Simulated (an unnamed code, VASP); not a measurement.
Two plane-wave programs on Hg

```
Hg
1.0
     3.70035    0.00000    0.00000
     0.00000    3.96730    0.00000
     0.00000    0.00000    4.22759
Hg
2
Direct
  0.00000 0.00000 0.25060
  0.50000 0.50000 0.74940
```

Alike in both runs: functional PBE; k mesh 6 × 4 × 4; occupations gaussian, width 0.1 eV; no spin polarisation.

The unnamed code relaxed the structure, and its values are those at the end. VASP's run is a single point on that final structure, the one shown.

|  | VASP | unnamed code |
| --- | --- | --- |
| version | VASP 6.6.1 | unnamed code |
| potentials or method | VASP PAW PBE potentials, release 64 (Hg) | scalar-relativistic, plane waves, PAW |
| plane-wave cutoff (eV) | 500 | 420 |
| valence electrons in the cell | 24 | 40 |

VASP gave:

| Quantity | Value |
| --- | --- |
| gap on the k mesh at the Fermi level (eV) | none |
| pressure (GPa) | -0.1 |

Task: Estimate the unnamed code's values.

Result: gap on the k mesh at the Fermi level (eV): none; pressure (GPa): -0.2.

A gap of «none» marks a metal or a gap that the smearing closes. The functional is the same, so the differences come from potentials, cutoffs and numerics. VASP's potentials hold 24 valence electrons a cell and the unnamed code's 40, so a difference there can come from the potentials and not from the codes.

The k mesh is coarse, so the values compare programs but aren't converged. Spin-orbit coupling is off throughout.

Run times:

|  | unnamed code | VASP |
| --- | --- | --- |
| wall time | 132 s | not given |
| run on | 1 thread | 1 core |
| processor | Intel Xeon at 2.5 GHz (Skylake/Cascade Lake) | Intel Xeon Platinum 8488C (Sapphire Rapids) |
| launch command | `dft run input.yaml --threads 1 --pin off --max-ram 2560MiB --backend cpu --events-out ev --progress --plain --runs-dir out` | `mpirun -np 1 vasp_std > vasp.out` |

Each time is that of a single run on a shared host, so it is rough. The unnamed code's time covers its whole relaxation, of 17 steps. The unnamed code was a development build. These times show the scale of the cost.
